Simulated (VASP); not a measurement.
The system is Ti2Co.

```
Ti Co
1.0
     0.00000    3.36500    3.36500
     3.36500    0.00000    3.36500
     3.36500    3.36500    0.00000
Ti Co
4 2
Direct
  0.12500 0.12500 0.12500
  0.62500 0.12500 0.12500
  0.12500 0.12500 0.62500
  0.12500 0.62500 0.12500
  0.50000 0.50000 0.50000
  0.75000 0.75000 0.75000
```

* Program: VASP 6.6.1
* Task: relaxation of cell and atoms
* Functional: LDA
* Potentials or basis: VASP PAW LDA potentials, release 64 (Ti_sv, Co)
* Cutoff: 600 eV
* k mesh: 6 × 6 × 6
* Occupations: gaussian, width 0.1 eV
* Spin: collinear spin, ferromagnetic start
* Starting moments: [0.0, 0.0, 0.0, 0.0, 0.48, 0.48] μB

At the start: pressure 9.5 GPa; volume 12.70 Å³/atom.

Task: How do energy, volume and symmetry change on relaxing?

Result: Over 3 steps the energy falls by 22.2 meV/atom and the volume is 13.49 Å³/atom (+6.2 %); space group Fd-3m (No. 227, to 0.1 Å) before and after; moment 0.01 μB per cell.

The path:
```
step  energy change (eV)  largest force (eV/Å)  pressure (GPa)  volume (Å³)
   1              0.0000                0.0000            9.53        76.21
   2             -0.0555                0.0000           -6.17        84.85
   3             -0.1334                0.0000           -0.09        80.95
```

Final structure:
```
CELL_PARAMETERS angstrom
0.00000 3.43338 3.43338
3.43338 0.00000 3.43338
3.43338 3.43338 0.00000
ATOMIC_POSITIONS crystal
Ti 0.12500 0.12500 0.12500
Ti 0.62500 0.12500 0.12500
Ti 0.12500 0.12500 0.62500
Ti 0.12500 0.62500 0.12500
Co 0.50000 0.50000 0.50000
Co 0.75000 0.75000 0.75000
```

The LDA cell relaxation behind this (6 atoms in its input) took 9.3 min (wall time) on one MPI rank of Intel Xeon Platinum 8259CL (Skylake/Cascade Lake). Command: `mpirun -np 1 vasp_std > vasp.out`. The host was shared with other jobs.
